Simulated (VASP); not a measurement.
BN, 2 atoms in the cell. The structure is trigonal, space group R3m (No. 160). The conventional cell has a = 2.511 Å, b = 2.511 Å, c = 6.260 Å, α = 90.00°, β = 90.00°, γ = 120.00°. Within 2.1 Å of B (site symmetry 3m) lie 4 N at 1.54 to 1.56 Å. Within 2.1 Å of N (site symmetry 3m) lie 4 B at 1.54 to 1.56 Å. 

```yaml
Program: VASP 6.6.1
Task: single point
Functional: PBEsol
Potentials_or_basis: VASP PAW PBE potentials, release 64 (B, N)
Cutoff: 600 eV
k_mesh: 9 × 9 × 9
Occupations: gaussian, width 0.01 eV
Spin: no spin polarisation
Dipole_correction: no
Further_INCAR_settings: ALGO = Normal; EDIFF = 1e-06; NBANDS = 11
```

Potentials or basis: VASP PAW PBE potentials, release 64 (B, N).

Launch:

```console
$ cat potpaw_PBE.64/B/POTCAR potpaw_PBE.64/N/POTCAR > POTCAR
$ mpirun -np 1 vasp_std > vasp.out
```

Hardware: 1 thread of AMD EPYC 7R43 64-Core Processor (Zen 3), on a shared host.

Q: How long does it take, and how much memory?

A: Run time: 14 s on 1 thread of AMD EPYC 7R43 64-Core Processor (Zen 3), on a shared host, peak memory 0.09 GiB. Counts: scf iterations 12, k points 85.
